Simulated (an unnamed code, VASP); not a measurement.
WSe2: VASP beside the unnamed code

File INCAR:

```
SYSTEM = WSe2
PREC     = Accurate       ! precision mode
ENCUT    = 400            ! plane-wave cutoff, eV
EDIFF    = 1E-6           ! SCF threshold, eV
ISMEAR   = 0              ! smearing method
SIGMA    = 0.04           ! smearing width, eV
LREAL    = .False.        ! projectors in reciprocal space
LASPH    = .True.         ! aspherical terms in the spheres
NELM     = 120            ! most SCF steps
ALGO     = Normal         ! electronic algorithm
ISIF     = 2              ! what is computed and relaxed
LWAVE    = .False.        ! write WAVECAR
LCHARG   = .False.        ! write CHGCAR
LDIPOL   = .True.       
IDIPOL   = 3            
DIPOL    = 0.5 0.5 0.648
GGA      = PS             ! functional
IVDW     = 12             ! dispersion correction
NBANDS   = 20             ! bands
GGA_COMPAT= .False.      
NELMDL   = -8
```

KPOINTS

```
regular mesh
0
Gamma
  12 12 1
  0 0 0
```

The input POSCAR:

```
WSe2
1.0
    3.1257956454      0.0000000000      0.0000000000
   -1.5628978227      2.7070184360      0.0000000000
    0.0000000000      0.0000000000     25.1902770702
Se W
2 1
Direct
    0.6666666667      0.3333333333      0.5785196418
    0.6666666667      0.3333333333      0.7165884929
    0.0000000000      1.0000000000      0.6481739085
```

Input for the unnamed code:

```yaml
crystal:
  lattice:
    - [3.1257956454, 0.0, 0.0]
    - [-1.5628978227, 2.707018436, 0.0]
    - [0.0, 0.0, 25.1902770702]
  atoms:
    - { symbol: Se, position: [0.6666666667, 0.3333333333, 0.5785196418] }
    - { symbol: W, position: [0.0, 1.0, 0.6481739085] }
    - { symbol: Se, position: [0.6666666667, 0.3333333333, 0.7165884929] }
basis:
  ecutwfc: 420
kpoints:
  mp_grid: { grid: [12, 12, 1] }
hamiltonian:
  xc: pbesol
  dispersion: d3bj
scf:
  occupations: { method: gaussian, width: 0.04 }
  n_extra_bands: 7
  max_iter: 160
output:
  forces: true
  eigenvalues: true
  write_density: true
  write_potential: true
  elf: true
  volumetric_format: npy
efield:
  axis: 3
  dipole_correction: true
```

Alike in both runs: task single point; functional PBEsol; dispersion D3(BJ); k mesh 12 × 12 × 1; occupations gaussian, width 0.04 eV; no spin polarisation.

```csv
,VASP,unnamed code
version,VASP 6.6.1,unnamed code
potentials or method,"VASP PAW PBE potentials, release 64 (Se, W_sv), cutoff 400 eV","scalar-relativistic, plane waves, PAW"
valence electrons in the cell,26,46
```

The unnamed code gave:

| Property | Result |
| --- | --- |
| gap on the k mesh at the Fermi level (eV) | 1.39 |
| least direct gap on the mesh (eV) | 2.05 |
| rms of the force components (eV/Å) | 0.222 |

Problem. What did VASP give for the same quantities?

Solution. gap on the k mesh at the Fermi level (eV): 1.39; least direct gap on the mesh (eV): 2.05; rms of the force components (eV/Å): 0.211.

VASP's potentials were made for PBE, not for PBEsol. VASP's potentials hold 26 valence electrons a cell and the unnamed code's 46, so a difference there can come from the potentials and not from the codes. The unnamed code's warnings: xc potential rough in thin density.

Spin-orbit coupling is off throughout.

Cost of the runs:

- unnamed code: 2.8 s of wall time on 2 threads of an AMD EPYC 9R45 (Zen 5), started by `dft run input.yaml --threads 2 --pin off --max-ram 5120MiB --backend cpu --events-out ev --progress --plain --runs-dir out`.

Each run was timed once on a host shared with other jobs, which can slow it. A run may also have computed things that aren't shown. The unnamed code was a development build.
